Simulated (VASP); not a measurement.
A run of VASP 6.6.1:

The input INCAR:

```
ALGO     = Normal         # electronic algorithm
EDIFF    = 1E-6           # SCF threshold, eV
ENCUT    = 600            # plane-wave cutoff, eV
GGA      = PE             # functional
GGA_COMPAT= F            
ISIF     = 2              # what is computed and relaxed
ISMEAR   = 0              # smearing method
LASPH    = T              # aspherical terms in the spheres
LCHARG   = F              # write CHGCAR
LREAL    = F              # projectors in reciprocal space
LWAVE    = F              # write WAVECAR
NBANDS   = 24             # bands
NELM     = 120            # most SCF steps
PREC     = Accurate       # precision mode
SIGMA    = 0.1            # smearing width, eV
```

Contents of KPOINTS:

```
k-points
0
Gamma
  10 10 10
```

POSCAR

```
HfC5
1.0
    0.0000000000      3.0571675720      3.0571675720
    3.0571675720      0.0000000000      3.0571675720
    3.0571675720      3.0571675720      0.0000000000
Hf C
1 5
Direct
    0.7500000000      0.7500000000      0.7500000000
    0.0000000000      0.0000000000      0.0000000000
    0.7754907510      0.4081697497      0.4081697497
    0.4081697497      0.7754907510      0.4081697497
    0.4081697497      0.4081697497      0.7754907510
    0.4081697497      0.4081697497      0.4081697497
```

Potentials or basis: VASP PAW PBE potentials, release 64 (Hf_pv, C).

The run is started by

```sh
$ cat potpaw_PBE.64/Hf_pv/POTCAR potpaw_PBE.64/C/POTCAR > POTCAR
$ mpirun -np 1 vasp_std > vasp.out
```

Hardware: 1 thread of Intel Xeon 8481C, with other jobs on the host.

Estimate the wall time of this run.

Run time: 110 s on 1 thread of Intel Xeon 8481C (shared host), peak memory 0.24 GiB. Counts: scf iterations 14, k points 47.
